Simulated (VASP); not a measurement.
Set up this calculation in VASP 6.6.1, as the native input.

| Quantity | Value |
| --- | --- |
| Task | single point |
| Functional | PBE |
| Dispersion | D3(BJ) |
| Potentials or basis | VASP PAW PBE potentials, release 64 (Te, Pt) |
| Cutoff | 400 eV |
| k mesh | 9 × 9 × 1 |
| Occupations | gaussian, width 0.02 eV |
| Spin | no spin polarisation |
| Dipole correction | yes |
| Further INCAR settings | ALGO = Normal; EDIFF = 1e-06; NBANDS = 18; NELMDL = -8 |

The structure of Te2Pt lies in POSCAR:

```
Te2Pt
1.0
    4.1330000000      0.0000000000      0.0000000000
   -2.0665000000      3.5792829938      0.0000000000
    0.0000000000      0.0000000000     31.4383923286
Te Pt
2 1
Direct
    0.6666666667      0.3333333333      0.4575359966
    0.3333333333      0.6666666667      0.5424640034
    0.0000000000      0.0000000000      0.5000000000
```

These files were run (other wordings do the same):

INCAR

```
ALGO = Normal
DIPOL = 0.5 0.5 0.500
EDIFF = 1E-6
ENCUT = 400
GGA = PE
GGA_COMPAT = False
IDIPOL = 3
ISIF = 2
ISMEAR = 0
IVDW = 12
LASPH = True
LCHARG = True
LDIPOL = True
LELF = True
LREAL = False
LVACPOTAV = True
LVHAR = True
LWAVE = False
NBANDS = 18
NELM = 120
NELMDL = -8
PREC = Accurate
SIGMA = 0.02
```

KPOINTS

```
k-points
0
Gamma
  9 9 1
```

Potentials or basis: VASP PAW PBE potentials, release 64 (Te, Pt).

The run is started by

```bash
$ cat potpaw_PBE.64/Te/POTCAR potpaw_PBE.64/Pt/POTCAR > POTCAR
$ mpirun -np 1 vasp_std > vasp.out
```

Results of the run:

```
Largest force                          : 0.085 eV/Å
Band gap on the k mesh                 : 0.71 eV (least direct gap 0.76 eV)
Dispersion energy per atom             : -0.322 eV
Ionisation potential of the upper face : 4.88 eV
```

Caveat: spin-orbit coupling is left out, which moves the levels of the heavy elements.

Run time: 94 s on 1 thread of Intel Xeon 8481C, on a shared host, peak memory 0.44 GiB.
